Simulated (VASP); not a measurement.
Input of a VASP 6.6.1 run:

File INCAR:

```
PREC     = Accurate       # precision mode
ENCUT    = 520            # plane-wave cutoff, eV
EDIFF    = 1E-6           # SCF threshold, eV
ISMEAR   = -1             # smearing method
SIGMA    = 0.05           # smearing width, eV
LREAL    = Auto         
LASPH    = T              # aspherical terms in the spheres
NELM     = 120            # most SCF steps
ALGO     = Normal         # electronic algorithm
ISIF     = 2              # what is computed and relaxed
LWAVE    = F              # write WAVECAR
LCHARG   = T              # write CHGCAR
GGA      = PS             # functional
LELF     = T              # ELF
LVHAR    = T            
NBANDS   = 88             # bands
NELECT   = 128.0        
GGA_COMPAT= F
```

Contents of KPOINTS:

```
Automatic mesh
0
Gamma
  1 1 2
```

The input POSCAR:

```
H23O8F8
1.0
   -6.2721000000     -4.2137200000      0.0000000000
    6.2721000000     -4.2137200000      0.0000000000
    0.0000000000      0.0000000000      6.2569500000
H O F
23 8 8
Direct
    0.0232082100      0.4413456759      0.1617081805
    0.2586603072      0.3635215179      0.7867091794
    0.0520737082      0.9870556122      0.2194359872
    0.7346798251      0.3426580142      0.6880029407
    0.9514496109      0.5692969029      0.7061587515
    0.8601083176      0.7844717684      0.1872637627
    0.9933706819      0.1021221368      0.7137662919
    0.1565653647      0.6378395791      0.2934656662
    0.1345059058      0.6695579617      0.0385810978
    0.0569416725      0.2568428220      0.5250001998
    1.0199482511      0.8161728011      0.3933705719
    0.7740718751      0.5055812580      0.9185625584
    0.5501407388      0.9190124086      0.2318701604
    0.7067591508      0.7788402720      0.7078049209
    0.5911129311      0.4786306684      0.2456628229
    0.3102323759      0.8342195573      0.7630714645
    0.2511819988     -0.0702255043      0.9648311078
    0.3615150939      0.2486820715      0.2173263331
    0.4914611044      0.5938032226      0.7535620390
    0.7508107096      0.1244016918      0.1727039532
    0.6520600644     -0.0584515665      0.0215120786
    0.5207323816      0.7195493647      0.5231622436
    0.5157560527      0.2774148272      0.4133643389
    0.0636720560      0.5909276801      0.1718568951
    0.1207152181      0.2015653321      0.6339030998
    0.9472382625      0.8793662579      0.3074341332
    0.8371921373      0.4652911791      0.8018763135
    0.5980957184      0.0179869829      0.1225357403
    0.5865788925      0.6693422413      0.6471683488
    0.4877911513      0.3465784793      0.3003699886
    0.2523235653      0.8089951745      0.8987605782
    0.9142054482      0.2589384722      0.2343314235
    0.3130866820      0.4764769340      0.8986167382
    0.6912846912      0.6038179735      0.1033890314
    0.0834986930      0.6926088794      0.5547271434
    0.4334152634      0.8155998587      0.4249674362
    0.7955546465      0.9485337125      0.8150456692
    0.2366783689      0.1347986158      0.0750685238
    0.6481153361      0.2205233015      0.5806183524
```

Potentials or basis: VASP PAW PBE potentials, release 64 (H, O, F).

Run with:

```bash
$ cat potpaw_PBE.64/H/POTCAR potpaw_PBE.64/O/POTCAR potpaw_PBE.64/F/POTCAR > POTCAR
$ mpirun -np 1 vasp_std > vasp.out
```

Question: Estimate the largest force.

Answer: 3.743 eV/Å.

Forces in eV/Å, atoms in the order of the input:
```
H    0.421  0.602  0.281
H    0.803  0.314  0.876
H    0.236  0.047  0.248
H   -0.176  0.216 -0.024
H    0.586  0.699  0.503
H   -0.242  0.175  1.193
H   -0.386 -1.709 -0.615
H    0.283  0.238  0.396
H   -0.540 -0.073 -0.621
H   -0.855 -0.072  0.557
H   -0.997  0.680  1.149
H    0.667 -0.455  0.348
H    0.488  1.302  2.364
H    0.878 -0.262  0.702
H   -0.220  0.538 -0.774
H   -0.261 -0.313 -2.029
H   -0.154 -0.402 -0.488
H   -0.018 -0.754 -0.944
H    0.198  0.210  0.682
H    0.862  0.138  0.347
H    1.065 -0.526 -0.808
H    1.074 -0.164  0.092
H   -1.981 -0.475  2.086
O   -0.633 -0.629  0.035
O    1.456  1.510  0.559
O    0.695 -0.654 -2.493
O   -1.090 -1.129 -1.212
O   -2.232 -2.422 -1.778
O   -1.455  0.269 -0.994
O    1.942  1.197 -0.996
O    1.186 -0.009  2.870
F   -0.408  0.674 -0.323
F   -0.888  0.782 -1.570
F    0.268 -1.202  0.168
F    0.543  0.621 -0.286
F   -0.533  0.225 -0.653
F   -0.580 -0.537  0.243
F   -0.312  1.036  0.971
F    0.309  0.314 -0.061
```

Caveat: the k points lie up to 0.90 Å⁻¹ apart, too coarse for converged energies, forces and pressures; the cell carries a net charge on a neutralising background, which shifts energy and pressure; the atoms stand as in a frame of molecular dynamics; the PAW data sets were made with another functional, which shifts forces and pressure a little.

Timing: the PBEsol single point behind this (39 atoms in its input) took 3 min on one MPI rank of Intel Xeon 8481C. The host was shared with other jobs, which can slow a run.
